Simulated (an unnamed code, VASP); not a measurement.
# Two plane-wave programs on CdTeS4

```xyz
6
Lattice="0.0000 4.1103 4.1103 4.1103 0.0000 4.1103 4.1103 4.1103 0.0000" Properties=species:S:1:pos:R:3 pbc="T T T"
Cd    6.1655    6.1655    6.1655
Te    0.0000    0.0000    0.0000
S     5.1379    5.1379    3.0828
S     5.1379    3.0828    5.1379
S     3.0828    5.1379    5.1379
S     3.0828    3.0828    3.0828
```

Change from the starting cell: species swapped into the MgCu4Sn type (F-43m, No. 216).

Alike in both runs: task relaxation of cell and atoms; functional PBE; k mesh 4 × 4 × 4; occupations gaussian, width 0.1 eV; no spin polarisation.

```csv
,VASP,unnamed code
version,VASP 6.6.1,unnamed code
potentials or method,"VASP PAW PBE potentials, release 64 (Cd, Te, S)","scalar-relativistic, plane waves, PAW"
plane-wave cutoff (eV),600,420
valence electrons in the cell,42,60
```

The unnamed code gave:

| Item | Value |
| --- | --- |
| gap on the k mesh at the Fermi level, each at its own relaxed structure (eV) | none |
| relaxed volume (Å³/atom) | 21.19 |
| relaxed length of the cell vector where the two differ most in proportion (Å) | 5.644 |

Which values does VASP return?

gap on the k mesh at the Fermi level, each at its own relaxed structure (eV): none; relaxed volume (Å³/atom): 21.34; relaxed length of the cell vector where the two differ most in proportion (Å): 5.658.

A gap of «none» marks a metal or a gap that the smearing closes. VASP's potentials hold 42 valence electrons a cell and the unnamed code's 60, so a difference there can come from the potentials and not from the codes.

Neither program's run includes spin-orbit coupling.

Cost of the runs:

- unnamed code: 53 s of wall time on 1 thread of an Intel Xeon at 2.5 GHz (Skylake/Cascade Lake), started by `dft run input.yaml --threads 1 --pin off --max-ram 2560MiB --backend cpu --events-out ev --progress --plain --runs-dir out`.

Each run was timed once on a shared host, so it is rough. The unnamed code's time covers its whole relaxation, of 7 steps. The unnamed code was a development build. These times show the scale of the cost.
